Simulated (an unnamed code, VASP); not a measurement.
**Two plane-wave programs on KOs3**

```
K Os
1.0
     7.56615    0.00000    0.00000
    -3.78307    6.55248    0.00000
     0.00000    0.00000    4.33525
K Os
2 6
Direct
  0.33333 0.66667 0.25000
  0.66667 0.33333 0.75000
  0.88983 0.77967 0.25000
  0.11017 0.88983 0.75000
  0.22033 0.11017 0.25000
  0.11017 0.22033 0.75000
  0.88983 0.11017 0.25000
  0.77967 0.88983 0.75000
```

Alike in both runs: functional PBE; k mesh 3 × 3 × 4; occupations gaussian, width 0.1 eV; no spin polarisation.

The unnamed code relaxed the structure, and its values are those at the end. VASP's run is a single point on that final structure, the one shown.

```csv
,VASP,unnamed code
version,VASP 6.6.1,unnamed code
potentials or method,"VASP PAW PBE potentials, release 64 (K_sv, Os)","scalar-relativistic, plane waves, PAW"
plane-wave cutoff (eV),520,420
valence electrons in the cell,66,114
```

|  | VASP | unnamed code | unnamed code less VASP |
| --- | --- | --- | --- |
| gap on the k mesh at the Fermi level (eV) | none | none | - |
| pressure (GPa) | 0.1 | 0.0 | -0.09 |
| rms of the force components (eV/Å) | 0.017 | 0.002 | -0.0146 |

A gap of «none» marks a metal or a gap that the smearing closes. With one functional, cell and mesh, what is left measures potentials, basis and numerics. VASP's potentials hold 66 valence electrons a cell and the unnamed code's 114, so a difference there can come from the potentials and not from the codes.

The k mesh is coarse, so the values compare programs but aren't converged. Neither program's run includes spin-orbit coupling.

Time and hardware:

|  | unnamed code | VASP |
| --- | --- | --- |
| wall time | 78 s | not given |
| run on | 1 thread | 1 core |
| processor | Intel Xeon 6975P-C (Granite Rapids) | Intel Xeon 6975P-C (Granite Rapids) |
| launch command | `dft run input.yaml --threads 1 --pin off --max-ram 2560MiB --backend cpu --events-out ev --progress --plain --runs-dir out` | `mpirun -np 1 vasp_std > vasp.out` |

Each run was timed once on a shared host, so it is rough. The unnamed code's time covers its whole relaxation, of 17 steps. The unnamed code was a development build. These times show the scale of the cost.
